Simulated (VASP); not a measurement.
# Pt in VASP: further runs

The runs below take Pt through single point, with LDA.

All numbers are computed with VASP 6.6.1; they aren't measurements. Logs are shortened: lines on timing, memory, paths and dates and some standing lists are left out, and cuts for length are marked.

### Step 1. The cell of the first run

The structure is trigonal, space group R-3m (No. 166). Conventional cell: a = 2.801 Å, b = 2.801 Å, c = 6.657 Å, α = 90.00°, β = 90.00°, γ = 120.00°. Pt (site symmetry -3m) has 12 Pt at 2.75 to 2.80 Å within 3.6 Å.

### Step 2. Single point, LDA

The input, INCAR:

```
SYSTEM = Pt
  ALGO = Normal
  EDIFF = 1E-6
  ENCUT = 500
  GGA_COMPAT = .False.
  ISIF = 2
  ISMEAR = -1
  LASPH = .True.
  LCHARG = .True.
  LELF = .True.
  LREAL = .False.
  LVHAR = .True.
  LWAVE = .False.
  NBANDS = 11
  NELM = 120
  PREC = Accurate
  SIGMA = 0.15
```

The input, KPOINTS:

```
k-points
0
Gamma
  15 15 15
  0 0 0
```

The input, POSCAR:

```
Pt
1.0
   -0.0392180000      1.9412910000      1.9412910000
    1.9412910000     -0.0392180000      1.9412910000
    1.9412910000      1.9412910000     -0.0392180000
Pt
1
Direct
    0.0000000000      0.0000000000      0.0000000000
```

Potentials or basis: VASP PAW LDA potentials, release 64 (Pt).

Launch:

```sh
$ cat potpaw_LDA.64/Pt/POTCAR > POTCAR
$ mpirun -np 1 vasp_std > vasp.out
```

OUTCAR:

```text
SYSTEM = Pt
   EDIFF = 1E-6
   ENCUT = 500
   ISIF = 2
   ISMEAR = -1
   LASPH = .True.
   LREAL = .False.
   NELM = 120
   PREC = Accurate

 ion  position               nearest neighbor table
   1  0.000  0.000  0.000-

  LATTYP: Found a trigonal (rhomboedric) cell.
 ALAT       =     2.7456801607
 COS(alpha) =     0.4797000918

  Lattice vectors:

 A1 = (  -0.0392180000,   1.9412910000,   1.9412910000)
 A2 = (   1.9412910000,  -0.0392180000,   1.9412910000)
 A3 = (   1.9412910000,   1.9412910000,  -0.0392180000)

Analysis of symmetry for initial positions (statically):
=====================================================================
 Subroutine PRICEL returns:
 Original cell was already a primitive cell.

 Routine SETGRP: Setting up the symmetry group for a
 trigonal (rhombohedral) supercell.

 Subroutine GETGRP returns: Found 12 space group operations
 (whereof 12 operations were pure point group operations)
 out of a pool of 12 trial point group operations.

The static configuration has the point symmetry D_3d.

Analysis of symmetry for dynamics (positions and initial velocities):
=====================================================================
 Subroutine PRICEL returns:
 Original cell was already a primitive cell.

 Routine SETGRP: Setting up the symmetry group for a
 trigonal (rhombohedral) supercell.

 Subroutine GETGRP returns: Found 12 space group operations
 (whereof 12 operations were pure point group operations)
 out of a pool of 12 trial point group operations.

The dynamic configuration has the point symmetry D_3d.

 Subroutine INISYM returns: Found 12 space group operations
 (whereof 12 operations are pure point group operations),
 and found     1 'primitive' translations

----------------------------------------------------------------------------------------

                                     Primitive cell

  volume of cell :      15.0753

  direct lattice vectors                    reciprocal lattice vectors
    -0.039218000  1.941291000  1.941291000    -0.249884226  0.255036478  0.255036478
     1.941291000 -0.039218000  1.941291000     0.255036478 -0.249884226  0.255036478
     1.941291000  1.941291000 -0.039218000     0.255036478  0.255036478 -0.249884226

  length of vectors
     2.745680161  2.745680161  2.745680161     0.438781651  0.438781651  0.438781651

  position of ions in fractional coordinates (direct lattice)
     0.000000000  0.000000000  0.000000000

  ion indices of the primitive-cell ions
   primitive index   ion index
                 1           1

----------------------------------------------------------------------------------------

 KPOINTS: k-points

Automatic generation of k-mesh.
 Grid dimensions read from file:
 generate k-points for:   15   15   15

 Generating k-lattice:

  Cartesian coordinates                     Fractional coordinates (reciprocal lattice)
    -0.016658948  0.017002432  0.017002432     0.066666667  0.000000000  0.000000000
     0.017002432 -0.016658948  0.017002432     0.000000000  0.066666667  0.000000000
     0.017002432  0.017002432 -0.016658948     0.000000000  0.000000000  0.066666667

  Length of vectors
     0.029252110  0.029252110  0.029252110

  Shift w.r.t. Gamma in fractional coordinates (k-lattice)
     0.000000000  0.000000000  0.000000000

 Subroutine IBZKPT returns following result:
 ===========================================

 Found    344 irreducible k-points:

 Following reciprocal coordinates:
            Coordinates               Weight
  0.000000  0.000000  0.000000      1.000000
  0.066667  0.000000  0.000000      6.000000
  0.133333  0.000000  0.000000      6.000000
  0.200000  0.000000  0.000000      6.000000
  0.266667  0.000000  0.000000      6.000000
  0.333333  0.000000  0.000000      6.000000
[... 16 lines left out ...]
  0.133333  0.133333 -0.000000      6.000000
  0.200000  0.133333  0.000000     12.000000
 [... further k-points ...]
   k-points           NKPTS =    344   k-points in BZ     NKDIM =    344   number of bands    NBANDS=     11
   number of dos      NEDOS =    301   number of ions     NIONS =      1
   total plane-waves  NPLWV =   8000
   dimension x,y,z NGX =    20 NGY =   20 NGZ =   20
   dimension x,y,z NGXF=    40 NGYF=   40 NGZF=   40
   ions per type =               1
   NGX,Y,Z   is equivalent  to a cutoff of  12.11, 12.11, 12.11 a.u.
   NGXF,Y,Z  is equivalent  to a cutoff of  24.22, 24.22, 24.22 a.u.
 SYSTEM =  Pt
   PREC   = accura    normal or accurate (medium, high low for compatibility)
   ISTART =      0    job   : 0-new  1-cont  2-samecut
   ICHARG =      2    charge: 1-file 2-atom 10-const
   ISPIN  =      1    spin polarized calculation?
   LNONCOLLINEAR =      F non collinear calculations
   LSORBIT =      F    spin-orbit coupling
   LASPH  =      T    aspherical Exc in radial PAW
   ENCUT  =  500.0 eV  36.75 Ry    6.06 a.u.   5.01  5.01  5.01*2*pi/ulx,y,z
   NELM   =    120;   NELMIN=  2; NELMDL= -5     # of ELM steps
   EDIFF  = 0.1E-05   stopping-criterion for ELM
   LREAL  =      F    real-space projection
   EDIFFG = 0.1E-04   stopping-criterion for IOM
   NSW    =      0    number of steps for IOM
   IBRION =     -1    ionic relax: 0-MD 1-quasi-New 2-CG
   NFREE  =      0    steps in history (QN), initial steepest desc. (CG)
   ISIF   =      2    stress and relaxation
   ISYM   =      2    0-nonsym 1-usesym 2-fastsym
   POTIM  = 0.5000    time-step for ionic-motion
   TEBEG  =    0.0;   TEEND  =   0.0 temperature during run
   PSTRESS=    0.0 pullay stress
   NELECT =      10.0000    total number of electrons
   NUPDOWN=      -1.0000    fix difference up-down
   EMIN   =  10.00;   EMAX   =-10.00  energy-range for DOS
   EFERMI =   0.00;   METHOD = LEGACY
   ISMEAR =    -1;   SIGMA  =   0.15  broadening in eV -4-tet -1-fermi 0-gaus
   EFERMI_NEDOS =   21; number of points for ismear=-14 and -15
   IALGO  =     38    algorithm
   IMIX   =      4    mixing-type and parameters
     AMIX     =   0.40;   BMIX     =  1.00
     AMIX_MAG =   1.60;   BMIX_MAG =  1.00
  volume/ion in A,a.u.               =      15.08       101.73
  Fermi-wavevector in a.u.,A,eV,Ry     =   1.427753  2.698062 27.735189  2.038479
  Thomas-Fermi vector in A             =   2.547889
   LORBIT       =      0    0 simple, 1 ext, 2 COOP (PROOUT), +10 PAW based schemes
   GGA     = CA    functional components
   LHFCALC =     F    Hartree Fock is set to
   AEXX    =    0.0000 exact exchange contribution
   IVDW    =     0    specifies the selected vdW correction
   LEPSILON=     F    determine dielectric tensor
   LRPA    =     F    only Hartree local field effects (RPA)
 non-spin polarized calculation
  energy-cutoff  :      500.00
  volume of cell :       15.08
 maximum number of plane-waves:       392
   NGX =  9   NGY =  9   NGZ =  9

 number of electron      10.0000001 magnetization

 Free energy of the ion-electron system (eV)
  ---------------------------------------------------
  ext. energy  EPLUGINS =         0.00000000
  ---------------------------------------------------
  free energy    TOTEN  =        -7.55493186 eV

  energy without entropy =       -7.44562832  energy(sigma->0) =       -7.50028009

 E-fermi :  11.1732     XC(G=0): -13.6887

 val. band max:       11.1691138472   @ k =  -0.4667   0.4667   0.3333
 cond. band min:      11.1737305093   @ k =  -0.2000  -0.4667   0.0667
 fundamental gap:      0.0046166621
 Fermi energy:        11.1731503931

 k-point     1 :       0.0000    0.0000    0.0000
  band No.  band energies     occupation
      1       0.8961      2.00000
      2       7.1867      2.00000
      3       7.1867      2.00000
      4       7.5805      2.00000
      5       9.5366      1.99996
      6       9.5366      1.99996
      7      25.7547      0.00000
      8      30.3753      0.00000
      9      30.3753      0.00000
     10      31.3637      0.00000
     11      36.1485      0.00000

 k-point     2 :       0.0667    0.0000    0.0000
  band No.  band energies     occupation
      1       1.0719      2.00000
      2       7.1330      2.00000
      3       7.2445      2.00000
      4       7.6343      2.00000
      5       9.5021      1.99997
      6       9.5022      1.99997
      7      26.0235      0.00000
      8      29.5802      0.00000
      9      30.6591      0.00000
     10      31.5536      0.00000
     11      37.1057      0.00000

 k-point     3 :       0.1333    0.0000    0.0000
  band No.  band energies     occupation
      1       1.5750      2.00000
      2       6.9816      2.00000
      3       7.3799      2.00000
      4       7.7928      2.00000
      5       9.4476      1.99998
      6       9.4477      1.99998
      7      26.7094      0.00000
      8      27.8828      0.00000
      9      31.4742      0.00000
     10      32.2768      0.00000
     11      37.0845      0.00000

 k-point     4 :       0.2000    0.0000    0.0000
  band No.  band energies     occupation
      1       2.3149      2.00000
      2       6.8622      2.00000
      3       7.4812      2.00000
      4       7.9338      2.00000
      5       9.5093      1.99997
      6       9.5244      1.99997
      7      25.8785      0.00000
      8      27.4370      0.00000
      9      32.6928      0.00000
     10      33.3788      0.00000
     11      35.1117      0.00000

 k-point     5 :       0.2667    0.0000    0.0000
  band No.  band energies     occupation
      1       3.0791      2.00000
      2       7.0374      2.00000
      3       7.4440      2.00000
      4       7.9101      2.00000
      5       9.8018      1.99979
      6       9.8735      1.99965
      7      23.6949      0.00000
      8      27.3516      0.00000
      9      33.5963      0.00000
     10      34.1646      0.00000
     11      34.8040      0.00000
[... 211 lines left out ...]
 k-point    21 :      -0.1333    0.0667   -0.0000
  band No.  band energies     occupation
      1       1.9441      2.00000
      2       6.8078      2.00000
      3       7.4983      2.00000
      4       7.9222      2.00000
      5       9.1868      2.00000
      6       9.7159      1.99988
      7      27.0780      0.00000
      8      27.3126      0.00000
      9      31.0406      0.00000
     10      33.2681      0.00000
     11      35.4149      0.00000

 k-point    22 :      -0.0667    0.0667    0.0000
  band No.  band energies     occupation
      1       1.3545      2.00000
      2       6.9892      2.00000
      3       7.3554      2.00000
      4       7.7495      2.00000
      5       9.3392      1.99999
      6       9.5925      1.99995
      7      26.4288      0.00000
      8      28.7563      0.00000
      9      30.6384      0.00000
     10      32.1627      0.00000
     11      37.7107      0.00000

 k-point    23 :       0.1333    0.1333   -0.0000
  band No.  band energies     occupation
      1       1.8250      2.00000
      2       6.7246      2.00000
      3       7.6939      2.00000
      4       7.9394      2.00000
      5       8.8953      2.00000
      6       9.7783      1.99982
      7      27.1901      0.00000
      8      29.1669      0.00000
      9      30.2933      0.00000
     10      31.0267      0.00000
     11      38.4475      0.00000

 k-point    24 :       0.2000    0.1333    0.0000
  band No.  band energies     occupation
      1       2.4014      2.00000
      2       6.4795      2.00000
      3       7.8494      2.00000
      4       8.2000      2.00000
      5       8.7510      2.00000
      6       9.9159      1.99954
      7      27.6654      0.00000
      8      28.0903      0.00000
      9      30.8435      0.00000
     10      30.9636      0.00000
     11      36.2371      0.00000

 [... further k-points ...]
[... 5 lines left out ...]
  --------------------------------------------------------------------------------------
  -------------------------------------------------------------------------------------
  Total       -0.4104724     -0.4104724     -0.4104724      0.1666551      0.1666551      0.1666551
  in kB      -43.6243930    -43.6243930    -43.6243930     17.7118532     17.7118532     17.7118532
  external PRESSURE =     -43.6243930 kB  Pullay stress =       0.0000000 kB

 VOLUME and BASIS-vectors are now :
 -----------------------------------------------------------------------------
  energy-cutoff  :      500.00
  volume of cell :       15.08
      direct lattice vectors                 reciprocal lattice vectors
    -0.039218000  1.941291000  1.941291000    -0.249884226  0.255036478  0.255036478
     1.941291000 -0.039218000  1.941291000     0.255036478 -0.249884226  0.255036478
     1.941291000  1.941291000 -0.039218000     0.255036478  0.255036478 -0.249884226

 POSITION                                       TOTAL-FORCE (eV/Angst)
 -----------------------------------------------------------------------------------
      0.00000      0.00000      0.00000        -0.000000     -0.000000     -0.000000
 -----------------------------------------------------------------------------------
    total drift:                                0.000000      0.000000      0.000000

  FREE ENERGIE OF THE ION-ELECTRON SYSTEM (eV)
  ---------------------------------------------------
  free  energy   TOTEN  =        -7.5549318597 eV

  energy  without entropy=       -7.4456283160  energy(sigma->0) =       -7.50028009
```

It took 36 s on 1 thread of Intel Xeon 8481C, shared host; peak memory 0.16 GiB.

What came out:

```yaml
Free_energy: -7.5549 eV
Pressure: -4.4 GPa
Band_gap_on_the_k_mesh: zero (bands 5 and 6 overlap by 2.28 eV)
```

Levels at points of the mesh, in eV from the Fermi level:
```
           k point  band 1  band 2  band 3  band 4  band 5  band 6  band 7  band 8  band 9  band 10
(0.00, 0.00, 0.00)  -10.28   -3.99   -3.99   -3.59   -1.64   -1.64   14.58   19.20   19.20    20.19
```

Caveat: the cell stands under tension; spin-orbit coupling is left out, which moves the levels of the heavy elements.

(Part 1 of 2 ends here.)
